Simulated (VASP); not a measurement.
# CoSi (WC type) (P-6m2) in VASP: a series of runs

CoSi (WC type) is run at these levels: PBE; tasks: relaxation of cell and atoms.

Program: VASP 6.6.1. These are calculated values, not measurements. Logs are shortened: lines on timing, memory, paths and dates and some standing lists are left out, and cuts for length are marked.

### 1 The cell of the first run

The structure is hexagonal, space group P-6m2 (No. 187). Conventional cell: a = 2.736 Å, b = 2.736 Å, c = 3.489 Å, α = 90.00°, β = 90.00°, γ = 120.00°. Within 3.1 Å of Co (site symmetry -6m2) lie 6 Si at 2.35 Å and 6 Co at 2.74 Å. Si (site symmetry -6m2) has 6 Co at 2.35 Å and 6 Si at 2.74 Å within 3.1 Å.

### 2 Relaxation of cell and atoms, PBE, target pressure -0.00054 GPa, at which the enthalpy is minimised

The input, INCAR:

```
SYSTEM = CoSi
PREC = Accurate ; ENCUT = 600
EDIFF = 1E-6 ; ISMEAR = -1
SIGMA = 0.05 ; LREAL = .FALSE.
LASPH = .TRUE. ; NELM = 60
ALGO = Normal ; ISIF = 3
LWAVE = .FALSE. ; LCHARG = .FALSE.
GGA = PE ; IBRION = 2
NSW = 32 ; EDIFFG = -0.005
PSTRESS = -0.0054
```

The input, KPOINTS:

```
Automatic mesh
0
G
  15 15 13
  0 0 0
```

The input, POSCAR:

```
CoSi
1.0
    2.7360355789      0.0000000000      0.0000000000
   -1.3680177895      2.3694763170      0.0000000000
    0.0000000000      0.0000000000      3.4890271678
Co Si
1 1
Direct
    0.0000000000      0.0000000000      0.0000000000
    0.3333333333      0.6666666667      0.5000000000
```

Potentials or basis: VASP PAW PBE potentials, release 64 (Co, Si).

Run with:

```sh
$ cat potpaw_PBE.64/Co/POTCAR potpaw_PBE.64/Si/POTCAR > POTCAR
$ mpirun -np 1 vasp_std > vasp.out
```

OUTCAR:

```text
SYSTEM = CoSi
   PREC = Accurate
   ENCUT = 600
   EDIFF = 1E-6
   ISMEAR = -1
   LREAL = .FALSE.
   LASPH = .TRUE.
   NELM = 60
   ISIF = 3
   GGA = PE
   IBRION = 2
   NSW = 32
   EDIFFG = -0.005
   PSTRESS = -0.0054

 ion  position               nearest neighbor table
   1  0.000  0.000  0.000-   2 2.35   2 2.35   2 2.35   2 2.35   2 2.35   2 2.35
   2  0.333  0.667  0.500-   1 2.35   1 2.35   1 2.35   1 2.35   1 2.35   1 2.35

  LATTYP: Found a hexagonal cell.
 ALAT       =     2.7360355789
 C/A-ratio  =     1.2752126452

  Lattice vectors:

 A1 = (   2.7360355789,   0.0000000000,   0.0000000000)
 A2 = (  -1.3680177895,   2.3694763170,   0.0000000000)
 A3 = (   0.0000000000,   0.0000000000,   3.4890271678)

Analysis of symmetry for initial positions (statically):
=====================================================================
 Subroutine PRICEL returns:
 Original cell was already a primitive cell.

 Routine SETGRP: Setting up the symmetry group for a
 hexagonal supercell.

 Subroutine GETGRP returns: Found 12 space group operations
 (whereof 12 operations were pure point group operations)
 out of a pool of 24 trial point group operations.

The static configuration has the point symmetry D_3h.

Analysis of symmetry for dynamics (positions and initial velocities):
=====================================================================
 Subroutine PRICEL returns:
 Original cell was already a primitive cell.

 Routine SETGRP: Setting up the symmetry group for a
 hexagonal supercell.

 Subroutine GETGRP returns: Found 12 space group operations
 (whereof 12 operations were pure point group operations)
 out of a pool of 24 trial point group operations.

The dynamic configuration has the point symmetry D_3h.

 Subroutine INISYM returns: Found 12 space group operations
 (whereof 12 operations are pure point group operations),
 and found     1 'primitive' translations

----------------------------------------------------------------------------------------

                                     Primitive cell

  volume of cell :      22.6193

  direct lattice vectors                    reciprocal lattice vectors
     2.736035579  0.000000000  0.000000000     0.365492323  0.211017091  0.000000000
    -1.368017790  2.369476317  0.000000000     0.000000000  0.422034182  0.000000000
     0.000000000  0.000000000  3.489027168     0.000000000  0.000000000  0.286612844

  length of vectors
     2.736035579  2.736035579  3.489027168     0.422034182  0.422034182  0.286612844

  position of ions in fractional coordinates (direct lattice)
     0.000000000  0.000000000  0.000000000
     0.333333333  0.666666667  0.500000000

  ion indices of the primitive-cell ions
   primitive index   ion index
                 1           1
                 2           2

----------------------------------------------------------------------------------------

 KPOINTS: Automatic mesh

Automatic generation of k-mesh.
 Grid dimensions read from file:
 generate k-points for:   15   15   13

 Generating k-lattice:

  Cartesian coordinates                     Fractional coordinates (reciprocal lattice)
     0.024366155  0.014067806  0.000000000     0.066666667 -0.000000000  0.000000000
     0.000000000  0.028135612  0.000000000     0.000000000  0.066666667  0.000000000
     0.000000000  0.000000000  0.022047142     0.000000000  0.000000000  0.076923077

  Length of vectors
     0.028135612  0.028135612  0.022047142
[... 55 lines left out ...]
   LREAL  =      F    real-space projection
   EDIFFG = -.5E-02   stopping-criterion for IOM
   NSW    =     32    number of steps for IOM
   IBRION =      2    ionic relax: 0-MD 1-quasi-New 2-CG
   NFREE  =      1    steps in history (QN), initial steepest desc. (CG)
   ISIF   =      3    stress and relaxation
   ISYM   =      2    0-nonsym 1-usesym 2-fastsym
   POTIM  = 0.5000    time-step for ionic-motion
   TEBEG  =    0.0;   TEEND  =   0.0 temperature during run
   PSTRESS=   -0.0 pullay stress
   NELECT =      13.0000    total number of electrons
   NUPDOWN=      -1.0000    fix difference up-down
   EMIN   =  10.00;   EMAX   =-10.00  energy-range for DOS
   EFERMI =   0.00;   METHOD = LEGACY
   ISMEAR =    -1;   SIGMA  =   0.05  broadening in eV -4-tet -1-fermi 0-gaus
   EFERMI_NEDOS =   21; number of points for ismear=-14 and -15
   IALGO  =     38    algorithm
   IMIX   =      4    mixing-type and parameters
     AMIX     =   0.40;   BMIX     =  1.00
     AMIX_MAG =   1.60;   BMIX_MAG =  1.00
  volume/ion in A,a.u.               =      11.31        76.32
  Fermi-wavevector in a.u.,A,eV,Ry     =   1.361120  2.572144 25.206807  1.852648
  Thomas-Fermi vector in A             =   2.487724
   LORBIT       =      0    0 simple, 1 ext, 2 COOP (PROOUT), +10 PAW based schemes
   GGA     = PE    functional components
   LHFCALC =     F    Hartree Fock is set to
   AEXX    =    0.0000 exact exchange contribution
   IVDW    =     0    specifies the selected vdW correction
   LEPSILON=     F    determine dielectric tensor
   LRPA    =     F    only Hartree local field effects (RPA)
 conjugate gradient relaxation of ions
 non-spin polarized calculation
  energy-cutoff  :      600.00
  volume of cell :       22.62
 maximum number of plane-waves:       800
 NGX is ok and might be reduce to    24
   NGX = 11   NGY = 11   NGZ = 13

--------------------------------------- Ionic step        1  -------------------------------------------

 number of electron      13.0000000 magnetization

 Free energy of the ion-electron system (eV)
  ---------------------------------------------------
  ext. energy  EPLUGINS =         0.00000000
  ---------------------------------------------------
  free energy    TOTEN  =       -13.22560298 eV

  energy without entropy =      -13.21376884  energy(sigma->0) =      -13.21968591

------------------------ aborting loop because EDIFF is reached ----------------------------------------

  FORCE on cell =-STRESS in cart. coord.  units (eV):
  Direction    XX          YY          ZZ          XY          YZ          ZX
  --------------------------------------------------------------------------------------
  -------------------------------------------------------------------------------------
  Total       -0.0060413     -0.0060413     -0.0149254      0.0000000     -0.0000000     -0.0000000
  in kB       -0.4279213     -0.4279213     -1.0572039      0.0000000     -0.0000000     -0.0000000
  external PRESSURE =      -0.6322821 kB  Pullay stress =      -0.0054000 kB

 VOLUME and BASIS-vectors are now :
 -----------------------------------------------------------------------------
  energy-cutoff  :      600.00
  volume of cell :       22.62
      direct lattice vectors                 reciprocal lattice vectors
     2.736035579  0.000000000  0.000000000     0.365492323  0.211017091  0.000000000
    -1.368017790  2.369476317  0.000000000     0.000000000  0.422034182  0.000000000
     0.000000000  0.000000000  3.489027168     0.000000000  0.000000000  0.286612844

 POSITION                                       TOTAL-FORCE (eV/Angst)
 -----------------------------------------------------------------------------------
      0.00000      0.00000      0.00000        -0.000000      0.000000      0.000000
     -0.00000      1.57965      1.74451         0.000000      0.000000      0.000000
 -----------------------------------------------------------------------------------
    total drift:                                0.000000     -0.000000      0.000000

  FREE ENERGIE OF THE ION-ELECTRON SYSTEM (eV)
  ---------------------------------------------------
  free  energy   TOTEN  =       -13.2256029811 eV

  energy  without entropy=      -13.2137688366  energy(sigma->0) =      -13.21968591

  enthalpy is  TOTEN    =       -13.2256792173 eV   P V=       -0.0000762363

--------------------------------------- Ionic step        2  -------------------------------------------

 number of electron      13.0000000 magnetization

 Free energy of the ion-electron system (eV)
  ---------------------------------------------------
  ext. energy  EPLUGINS =         0.00000000
  ---------------------------------------------------
  free energy    TOTEN  =       -13.22560718 eV

  energy without entropy =      -13.21379932  energy(sigma->0) =      -13.21970325

 E-fermi :  11.7108     XC(G=0): -12.6588

 val. band max:       11.7061590511   @ k =   0.2667   0.1333   0.2308
 cond. band min:      11.7109098385   @ k =   0.4667   0.0667   0.4615
 fundamental gap:      0.0047507874
 Fermi energy:        11.7108217083

 k-point     1 :       0.0000    0.0000    0.0000
  band No.  band energies     occupation
      1      -1.9710      2.00000
      2       7.7321      2.00000
      3       9.3580      2.00000
      4       9.9529      2.00000
      5       9.9529      2.00000
      6      10.5273      2.00000
      7      10.5273      2.00000
      8      15.8774      0.00000
      9      21.1541      0.00000
     10      21.1541      0.00000
[... 287 lines left out ...]
 k-point    24 :       0.4000    0.2000    0.0000
  band No.  band energies     occupation
      1       4.3898      2.00000
      2       5.1820      2.00000
      3       7.9571      2.00000
      4       8.2015      2.00000
      5       9.5153      2.00000
      6      11.3702      1.99780
      7      12.0854      0.00111
      8      12.6397      0.00000
      9      17.0607      0.00000
     10      19.4987      0.00000

 [... further k-points ...]
[... 5 lines left out ...]
  --------------------------------------------------------------------------------------
  -------------------------------------------------------------------------------------
  Total        0.0021863      0.0021863      0.0051138     -0.0000000      0.0000000      0.0000000
  in kB        0.1549590      0.1549590      0.3624598     -0.0000000      0.0000000      0.0000000
  external PRESSURE =       0.2295260 kB  Pullay stress =      -0.0054000 kB

 VOLUME and BASIS-vectors are now :
 -----------------------------------------------------------------------------
  energy-cutoff  :      600.00
  volume of cell :       22.60
      direct lattice vectors                 reciprocal lattice vectors
     2.735641902  0.000000000 -0.000000000     0.365544920  0.211047458  0.000000000
    -1.367820951  2.369135383  0.000000000    -0.000000000  0.422094916  0.000000000
     0.000000000 -0.000000000  3.487777461     0.000000000 -0.000000000  0.286715541

 POSITION                                       TOTAL-FORCE (eV/Angst)
 -----------------------------------------------------------------------------------
      2.73564      0.00000     -0.00000         0.000000     -0.000000      0.000000
     -0.00000      1.57942      1.74389        -0.000000      0.000000      0.000000
 -----------------------------------------------------------------------------------
    total drift:                                0.000000     -0.000000     -0.000000

  FREE ENERGIE OF THE ION-ELECTRON SYSTEM (eV)
  ---------------------------------------------------
  free  energy   TOTEN  =       -13.2256071759 eV

  energy  without entropy=      -13.2137993179  energy(sigma->0) =      -13.21970325

  enthalpy is  TOTEN    =       -13.2256833629 eV   P V=       -0.0000761870

 reached required accuracy - stopping structural energy minimisation
```

It took 2 min on 1 thread of AMD EPYC 7R13, shared host; peak memory 0.17 GiB.

Results:

```
Free energy                                                : -13.2256 eV
Relaxed volume                                             : 11.30 Å³/atom
Relaxed cell                                               : a = 2.736 Å, b = 2.736 Å, c = 3.488 Å, α = 90.00°, β = 90.00°, γ = 120.00°
Space group after relaxing (to 0.1 Å)                      : P-6m2 (No. 187)
Energy change on relaxing (the run minimises the enthalpy) : -0.0 meV/atom
Ionic steps                                                : 2
Pressure after relaxing                                    : 0.0 GPa
Band gap on the k mesh                                     : zero (an odd number of electrons rules out a gap without spin polarisation)
```

Final structure:
```xyz
2
Lattice="2.7356 0.0000 0.0000 -1.3678 2.3691 0.0000 0.0000 0.0000 3.4878" Properties=species:S:1:pos:R:3 pbc="T T T"
Co    2.7356    0.0000    0.0000
Si    0.0000    1.5794    1.7439
```

Levels at points of the mesh, in eV from the Fermi level:
```tsv
k point	band 5	band 6	band 7	band 8	band 9	band 10
(0.00, 0.00, 0.00)	-1.76	-1.18	-1.18	4.17	9.44	9.44
```

Caveat: the cell is relaxed towards a set pressure, so the run minimises the enthalpy, not the energy; the run has no spin polarisation. Spin polarisation is off, so any magnetic state and its effect on volume and gap are missing.

### 3 Relaxation of cell and atoms, PBE, target pressure -0.00054 GPa, at which the enthalpy is minimised

This run uses another cell than the first one, of 12.67 Å³/atom.

The input, INCAR:

```
  PREC = Accurate
  ENCUT = 600
  EDIFF = 1E-6
  ISMEAR = -1
  SIGMA = 0.05
  LREAL = False
  LASPH = True
  NELM = 100
  ALGO = Normal
  ISIF = 3
  LWAVE = False
  LCHARG = False
  GGA = PE
  IBRION = 2
  NSW = 60
  EDIFFG = -0.005
  PSTRESS = -0.0054
```

The input, KPOINTS:

```
regular mesh
0
Gamma
  15 15 13
```

The input, POSCAR:

```
CoSi
1.0
    3.1023716953      0.0000000000      0.0000000000
   -1.5511858477      2.6867327001      0.0000000000
    0.0000000000      0.0000000000      3.0403242614
Co Si
1 1
Direct
    0.0000000000      0.0000000000      0.0000000000
    0.3333333333      0.6666666667      0.5000000000
```

Potentials or basis: VASP PAW PBE potentials, release 64 (Co, Si).

Run with:

```sh
$ cat potpaw_PBE.64/Co/POTCAR potpaw_PBE.64/Si/POTCAR > POTCAR
$ mpirun -np 1 vasp_std > vasp.out
```

It took 26 min on 1 thread of AMD EPYC 7R13, shared host; peak memory 0.2 GiB.

The run converged. Its results:

```yaml
Free_energy: -13.2611 eV
Relaxed_volume: 12.49 Å³/atom
Relaxed_cell: a = 3.364 Å, b = 3.364 Å, c = 2.549 Å, α = 90.00°, β = 90.00°, γ = 120.00°
Space_group_after_relaxing_to_0.1_Å: P-6m2 (No. 187)
Energy_change_on_relaxing_the_run_minimises_the_enthalpy: -142.2 meV/atom
Ionic_steps: 35
Pressure_after_relaxing: 0.0 GPa
Band_gap_on_the_k_mesh: zero (an odd number of electrons rules out a gap without spin polarisation)
```

Step by step:
```csv
step,energy change (eV),largest force (eV/Å),pressure (GPa),volume (Å³)
1,0.0000,0.0000,-7.71,25.34
2,-0.0049,0.0000,8.66,23.17
3,-0.0311,0.0000,-0.01,24.16
4,-0.0311,0.0000,0.21,24.14
5,-0.0313,0.0000,0.19,24.15
6,-0.0327,0.0000,0.38,24.17
7,-0.0382,0.0000,0.50,24.22
8,-0.0602,0.0000,0.76,24.29
9,-0.1464,0.0000,1.27,24.38
10,-0.2706,0.0000,5.57,24.34
11,-0.2753,0.0000,4.09,24.37
12,-0.2757,0.0000,4.73,24.36
13,-0.2757,0.0000,4.70,24.36
14,-0.2758,0.0000,4.68,24.37
15,-0.2760,0.0000,4.66,24.39
16,-0.2760,0.0000,4.65,24.39
17,-0.2761,0.0000,4.64,24.40
18,-0.2765,0.0000,4.52,24.41
19,-0.2772,0.0000,4.31,24.44
20,-0.2786,0.0000,3.92,24.49
21,-0.2808,0.0000,3.01,24.59
22,-0.2837,0.0000,1.29,24.80
23,-0.2829,0.0000,-1.87,25.22
24,-0.2844,0.0000,0.11,24.97
25,-0.2844,0.0000,-0.04,24.98
26,-0.2844,0.0000,-0.08,24.98
27,-0.2844,0.0000,-0.03,24.98
28,-0.2844,0.0000,0.06,24.97
29,-0.2844,0.0000,-0.19,24.97
30,-0.2844,0.0000,0.14,24.97
31,-0.2844,0.0000,0.08,24.98
32,-0.2844,0.0000,-0.07,24.99
33,-0.2844,0.0000,-0.07,24.99
34,-0.2844,0.0000,-0.04,24.98
35,-0.2844,0.0000,-0.02,24.98
```

Final structure:
```xyz
2
Lattice="3.3639 0.0000 0.0000 -1.6820 2.9132 0.0000 0.0000 0.0000 2.5492" Properties=species:S:1:pos:R:3 pbc="T T T"
Co    0.0000    0.0000    0.0000
Si    0.0000    1.9421    1.2746
```

Levels at points of the mesh, in eV from the Fermi level:
```
           k point  band 2  band 3  band 4  band 5  band 6  band 7  band 8  band 9  band 10
(0.00, 0.00, 0.00)   -3.18   -3.02   -3.02   -0.82   -0.82    3.90    3.90    6.00     8.09
```

Caveat: the cell is relaxed towards a set pressure, so the run minimises the enthalpy, not the energy; a cell axis changed by over 15 % at a fixed basis, so the end point is rough; the run has no spin polarisation. Spin polarisation is off, so any magnetic state and its effect on volume and gap are missing.
